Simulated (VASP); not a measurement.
# SnO (P6_3mc) in VASP: single point with PBEsol

Aim: the single point of SnO with PBEsol.

Program: VASP 6.6.1. These are calculated values, not measurements. Logs are shortened: lines on timing, memory, paths and dates and some standing lists are left out, and cuts for length are marked.

## (1) The cell of the first run

Symmetry: P6_3mc, No. 186, hexagonal system. Conventional cell: a = 3.290 Å, b = 3.290 Å, c = 8.516 Å, α = 90.00°, β = 90.00°, γ = 120.00°. Within 2.9 Å of Sn (site symmetry 3m) lie 3 O at 2.18 Å. O (site symmetry 3m) has 3 Sn at 2.18 Å within 2.9 Å.

## (2) Single point, PBEsol

Input file INCAR:

```
SYSTEM = SnO
ALGO = Normal
EDIFF = 1E-6
ENCUT = 1340
GGA = PS
GGA_COMPAT = .FALSE.
ISIF = 2
ISMEAR = -1
LASPH = .TRUE.
LCHARG = .FALSE.
LREAL = .FALSE.
LWAVE = .FALSE.
NBANDS = 28
NELM = 120
PREC = Accurate
SIGMA = 0.02
```

Input file KPOINTS:

```
k-points
0
G
  12 12 4
  0 0 0
```

Input file POSCAR:

```
SnO
1.0
    3.2901885735      0.0000000000      0.0000000000
   -1.6450942868      2.8493868879      0.0000000000
    0.0000000000      0.0000000000      8.5160975896
Sn O
2 2
Direct
    0.3333333333      0.6666666667      0.0002559890
    0.6666666667      0.3333333333      0.5002559890
    0.3333333333      0.6666666667      0.3747440110
    0.6666666667      0.3333333333      0.8747440110
```

Potentials or basis: VASP PAW PBE potentials, release 64 (Sn_d, O_h).

Launch:

```
$ cat potpaw_PBE.64/Sn_d/POTCAR potpaw_PBE.64/O_h/POTCAR > POTCAR
$ mpirun -np 1 vasp_std > vasp.out
```

OUTCAR:

```text
SYSTEM = SnO
   EDIFF = 1E-6
   ENCUT = 1340
   GGA = PS
   ISIF = 2
   ISMEAR = -1
   LASPH = .TRUE.
   LREAL = .FALSE.
   NELM = 120
   PREC = Accurate

 ion  position               nearest neighbor table
   1  0.333  0.667  0.000-   4 2.18   4 2.18   4 2.18
   2  0.667  0.333  0.500-   3 2.18   3 2.18   3 2.18
   3  0.333  0.667  0.375-   2 2.18   2 2.18   2 2.18
   4  0.667  0.333  0.875-   1 2.18   1 2.18   1 2.18

  LATTYP: Found a hexagonal cell.
 ALAT       =     3.2901885735
 C/A-ratio  =     2.5883311547

  Lattice vectors:

 A1 = (   3.2901885735,   0.0000000000,   0.0000000000)
 A2 = (  -1.6450942868,   2.8493868879,   0.0000000000)
 A3 = (   0.0000000000,   0.0000000000,   8.5160975896)

Analysis of symmetry for initial positions (statically):
=====================================================================
 Subroutine PRICEL returns:
 Original cell was already a primitive cell.

 Routine SETGRP: Setting up the symmetry group for a
 hexagonal supercell.

 Subroutine GETGRP returns: Found 12 space group operations
 (whereof  6 operations were pure point group operations)
 out of a pool of 24 trial point group operations.

The static configuration has the point symmetry C_3v.
 The point group associated with its full space group is C_6v.

Analysis of symmetry for dynamics (positions and initial velocities):
=====================================================================
 Subroutine PRICEL returns:
 Original cell was already a primitive cell.

 Routine SETGRP: Setting up the symmetry group for a
 hexagonal supercell.

 Subroutine GETGRP returns: Found 12 space group operations
 (whereof  6 operations were pure point group operations)
 out of a pool of 24 trial point group operations.

The dynamic configuration has the point symmetry C_3v.
 The point group associated with its full space group is C_6v.

 Subroutine INISYM returns: Found 12 space group operations
 (whereof  6 operations are pure point group operations),
 and found     1 'primitive' translations

----------------------------------------------------------------------------------------

                                     Primitive cell

  volume of cell :      79.8386

  direct lattice vectors                    reciprocal lattice vectors
     3.290188574  0.000000000  0.000000000     0.303933947  0.175476346  0.000000000
    -1.645094287  2.849386888  0.000000000     0.000000000  0.350952692  0.000000000
     0.000000000  0.000000000  8.516097590     0.000000000  0.000000000  0.117424676

  length of vectors
     3.290188574  3.290188574  8.516097590     0.350952692  0.350952692  0.117424676

  position of ions in fractional coordinates (direct lattice)
     0.333333333  0.666666667  0.000255989
     0.666666667  0.333333333  0.500255989
     0.333333333  0.666666667  0.374744011
     0.666666667  0.333333333  0.874744011

  ion indices of the primitive-cell ions
   primitive index   ion index
                 1           1
                 2           2
                 3           3
                 4           4

----------------------------------------------------------------------------------------

 KPOINTS: k-points

Automatic generation of k-mesh.
 Grid dimensions read from file:
 generate k-points for:   12   12    4

 Generating k-lattice:

  Cartesian coordinates                     Fractional coordinates (reciprocal lattice)
     0.025327829  0.014623029  0.000000000     0.083333333 -0.000000000  0.000000000
     0.000000000  0.029246058  0.000000000     0.000000000  0.083333333  0.000000000
     0.000000000  0.000000000  0.029356169     0.000000000  0.000000000  0.250000000

  Length of vectors
     0.029246058  0.029246058  0.029356169

  Shift w.r.t. Gamma in fractional coordinates (k-lattice)
     0.000000000  0.000000000  0.000000000

 Subroutine IBZKPT returns following result:
 ===========================================

 Found     57 irreducible k-points:

 Following reciprocal coordinates:
            Coordinates               Weight
  0.000000  0.000000  0.000000      1.000000
  0.083333  0.000000  0.000000      6.000000
  0.166667 -0.000000  0.000000      6.000000
  0.250000  0.000000  0.000000      6.000000
  0.333333  0.000000  0.000000      6.000000
  0.416667 -0.000000  0.000000      6.000000
[... 16 lines left out ...]
  0.250000  0.000000  0.250000     12.000000
  0.333333  0.000000  0.250000     12.000000
 [... further k-points ...]
   k-points           NKPTS =     57   k-points in BZ     NKDIM =     57   number of bands    NBANDS=     28
   number of dos      NEDOS =    301   number of ions     NIONS =      4
   total plane-waves  NPLWV = 172800
   dimension x,y,z NGX =    40 NGY =   40 NGZ =  108
   dimension x,y,z NGXF=    80 NGYF=   80 NGZF=  216
   ions per type =               2   2
   NGX,Y,Z   is equivalent  to a cutoff of  20.21, 20.21, 21.08 a.u.
   NGXF,Y,Z  is equivalent  to a cutoff of  40.42, 40.42, 42.17 a.u.
 SYSTEM =  SnO
   PREC   = accura    normal or accurate (medium, high low for compatibility)
   ISTART =      0    job   : 0-new  1-cont  2-samecut
   ICHARG =      2    charge: 1-file 2-atom 10-const
   ISPIN  =      1    spin polarized calculation?
   LNONCOLLINEAR =      F non collinear calculations
   LSORBIT =      F    spin-orbit coupling
   LASPH  =      T    aspherical Exc in radial PAW
   ENCUT  = 1340.0 eV  98.49 Ry    9.92 a.u.   9.82  9.82 25.42*2*pi/ulx,y,z
   NELM   =    120;   NELMIN=  2; NELMDL= -5     # of ELM steps
   EDIFF  = 0.1E-05   stopping-criterion for ELM
   LREAL  =      F    real-space projection
   EDIFFG = 0.1E-04   stopping-criterion for IOM
   NSW    =      0    number of steps for IOM
   IBRION =     -1    ionic relax: 0-MD 1-quasi-New 2-CG
   NFREE  =      0    steps in history (QN), initial steepest desc. (CG)
   ISIF   =      2    stress and relaxation
   ISYM   =      2    0-nonsym 1-usesym 2-fastsym
   POTIM  = 0.5000    time-step for ionic-motion
   TEBEG  =    0.0;   TEEND  =   0.0 temperature during run
   PSTRESS=    0.0 pullay stress
   NELECT =      40.0000    total number of electrons
   NUPDOWN=      -1.0000    fix difference up-down
   EMIN   =  10.00;   EMAX   =-10.00  energy-range for DOS
   EFERMI =   0.00;   METHOD = LEGACY
   ISMEAR =    -1;   SIGMA  =   0.02  broadening in eV -4-tet -1-fermi 0-gaus
   EFERMI_NEDOS =   21; number of points for ismear=-14 and -15
   IALGO  =     38    algorithm
   IMIX   =      4    mixing-type and parameters
     AMIX     =   0.40;   BMIX     =  1.00
     AMIX_MAG =   1.60;   BMIX_MAG =  1.00
  volume/ion in A,a.u.               =      19.96       134.69
  Fermi-wavevector in a.u.,A,eV,Ry     =   1.300241  2.457099 23.002375  1.690627
  Thomas-Fermi vector in A             =   2.431453
   LORBIT       =      0    0 simple, 1 ext, 2 COOP (PROOUT), +10 PAW based schemes
   GGA     = PS    functional components
   LHFCALC =     F    Hartree Fock is set to
   AEXX    =    0.0000 exact exchange contribution
   IVDW    =     0    specifies the selected vdW correction
   LEPSILON=     F    determine dielectric tensor
   LRPA    =     F    only Hartree local field effects (RPA)
 non-spin polarized calculation
  energy-cutoff  :     1340.00
  volume of cell :       79.84
 maximum number of plane-waves:      8926
 NGX is ok and might be reduce to    40

 number of electron      40.0000000 magnetization

 Free energy of the ion-electron system (eV)
  ---------------------------------------------------
  ext. energy  EPLUGINS =         0.00000000
  ---------------------------------------------------
  free energy    TOTEN  =       -22.81412519 eV

  energy without entropy =      -22.81412519  energy(sigma->0) =      -22.81412519

 E-fermi :   5.3186     XC(G=0):  -9.7082

 val. band max:        4.9164391145   @ k =   0.3333   0.2500   0.0000
 cond. band min:       6.0331768758   @ k =   0.5000   0.0000   0.0000
 fundamental gap:      1.1167377613
 Fermi energy:         5.3185681776

 k-point     1 :       0.0000    0.0000    0.0000
  band No.  band energies     occupation
      1     -15.9818      2.00000
      2     -15.9818      2.00000
      3     -15.9816      2.00000
      4     -15.9816      2.00000
      5     -15.9765      2.00000
      6     -15.9671      2.00000
[... 20 lines left out ...]
     27      13.5573      0.00000
     28      16.7756      0.00000

 k-point     2 :       0.0833    0.0000    0.0000
  band No.  band energies     occupation
      1     -16.0289      2.00000
      2     -16.0227      2.00000
      3     -15.9689      2.00000
      4     -15.9686      2.00000
      5     -15.9422      2.00000
      6     -15.9392      2.00000
[... 20 lines left out ...]
     27      13.4478      0.00000
     28      16.7820      0.00000

 k-point     3 :       0.1667   -0.0000    0.0000
  band No.  band energies     occupation
      1     -16.1055      2.00000
      2     -16.0983      2.00000
      3     -15.9336      2.00000
      4     -15.9333      2.00000
      5     -15.9088      2.00000
      6     -15.9051      2.00000
[... 20 lines left out ...]
     27      13.1677      0.00000
     28      15.9101      0.00000

 k-point     4 :       0.2500    0.0000    0.0000
  band No.  band energies     occupation
      1     -16.1996      2.00000
      2     -16.1933      2.00000
      3     -15.9030      2.00000
      4     -15.8985      2.00000
      5     -15.8869      2.00000
      6     -15.8864      2.00000
[... 20 lines left out ...]
     27      13.1169      0.00000
     28      14.8823      0.00000

 k-point     5 :       0.3333    0.0000    0.0000
  band No.  band energies     occupation
      1     -16.2869      2.00000
      2     -16.2822      2.00000
      3     -15.9226      2.00000
      4     -15.9189      2.00000
      5     -15.8507      2.00000
      6     -15.8490      2.00000
[... 20 lines left out ...]
     27      12.9279      0.00000
     28      14.2141      0.00000

 k-point     6 :       0.4167   -0.0000    0.0000
  band No.  band energies     occupation
      1     -16.3469      2.00000
      2     -16.3437      2.00000
      3     -15.9385      2.00000
      4     -15.9352      2.00000
      5     -15.8427      2.00000
      6     -15.8399      2.00000
[... 463 lines left out ...]
      5     -15.9418      2.00000
      6     -15.9397      2.00000
[... 20 lines left out ...]
     27      13.5318      0.00000
     28      15.9892      0.00000

 k-point    22 :       0.1667   -0.0000    0.2500
  band No.  band energies     occupation
      1     -16.1044      2.00000
      2     -16.0993      2.00000
      3     -15.9335      2.00000
      4     -15.9333      2.00000
      5     -15.9083      2.00000
      6     -15.9057      2.00000
[... 20 lines left out ...]
     27      13.5531      0.00000
     28      15.7387      0.00000

 k-point    23 :       0.2500    0.0000    0.2500
  band No.  band energies     occupation
      1     -16.1987      2.00000
      2     -16.1942      2.00000
      3     -15.9024      2.00000
      4     -15.8992      2.00000
      5     -15.8868      2.00000
      6     -15.8864      2.00000
[... 20 lines left out ...]
     27      13.4854      0.00000
     28      14.8845      0.00000

 k-point    24 :       0.3333    0.0000    0.2500
  band No.  band energies     occupation
      1     -16.2863      2.00000
      2     -16.2829      2.00000
      3     -15.9221      2.00000
      4     -15.9195      2.00000
      5     -15.8505      2.00000
      6     -15.8493      2.00000
[... 20 lines left out ...]
     27      13.1453      0.00000
     28      14.1147      0.00000

 [... further k-points ...]

------------------------ aborting loop because EDIFF is reached ----------------------------------------

  FORCE on cell =-STRESS in cart. coord.  units (eV):
  Direction    XX          YY          ZZ          XY          YZ          ZX
  --------------------------------------------------------------------------------------
  -------------------------------------------------------------------------------------
  Total        0.0739321      0.0739321      0.0417146     -0.0000000      0.0000000      0.0000000
  in kB        1.4836474      1.4836474      0.8371165     -0.0000000      0.0000000      0.0000000
  external PRESSURE =       1.2681371 kB  Pullay stress =       0.0000000 kB

 VOLUME and BASIS-vectors are now :
 -----------------------------------------------------------------------------
  energy-cutoff  :     1340.00
  volume of cell :       79.84
      direct lattice vectors                 reciprocal lattice vectors
     3.290188574  0.000000000  0.000000000     0.303933947  0.175476346  0.000000000
    -1.645094287  2.849386888  0.000000000     0.000000000  0.350952692  0.000000000
     0.000000000  0.000000000  8.516097590     0.000000000  0.000000000  0.117424676

 POSITION                                       TOTAL-FORCE (eV/Angst)
 -----------------------------------------------------------------------------------
     -0.00000      1.89959      0.00218         0.000000      0.000000      0.061028
      1.64509      0.94980      4.26023        -0.000000      0.000000      0.061028
     -0.00000      1.89959      3.19136         0.000000      0.000000     -0.061028
      1.64509      0.94980      7.44941        -0.000000      0.000000     -0.061028
 -----------------------------------------------------------------------------------
    total drift:                               -0.000000      0.000000      0.000368

  FREE ENERGIE OF THE ION-ELECTRON SYSTEM (eV)
  ---------------------------------------------------
  free  energy   TOTEN  =       -22.8141251852 eV

  energy  without entropy=      -22.8141251851  energy(sigma->0) =      -22.81412519
```

Run time: 6.9 min. Hardware: 1 thread of Intel Xeon 6975P-C (Granite Rapids), shared host; peak memory 0.7 GiB.

What came out:

| Quantity | Value |
| --- | --- |
| Free energy | -22.8141 eV |
| Pressure | 0.1 GPa |
| Largest force | 0.061 eV/Å |
| Band gap on the k mesh | 1.12 eV (least direct gap 1.31 eV) |

Forces on the atoms (eV/Å):
```
Sn   0.000  0.000  0.061
Sn   0.000  0.000  0.061
O    0.000  0.000 -0.061
O    0.000  0.000 -0.061
```

Levels at points of the mesh, in eV from the valence-band top:
| k point | band 18 | band 19 | band 20 | band 21 | band 22 | band 23 |
| --- | --- | --- | --- | --- | --- | --- |
| (0.00, 0.00, 0.00) | -2.68 | -2.62 | -0.90 | 1.26 | 2.92 | 8.17 |
| (0.50, 0.00, 0.00) | -3.45 | -1.07 | -0.19 | 1.12 | 1.40 | 5.27 |
| (0.00, 0.00, 0.50) | -2.70 | -1.82 | -1.82 | 2.14 | 2.14 | 8.56 |
| (0.50, 0.00, 0.50) | -3.49 | -0.79 | -0.79 | 1.45 | 1.45 | 5.64 |

Caveat: the structure was generated, so it needn't be the stable form of SnO; the PAW data sets were made with another functional, which shifts forces and pressure a little; spin-orbit coupling is left out, which moves the levels of the heavy elements. A k mesh can miss the band edges.
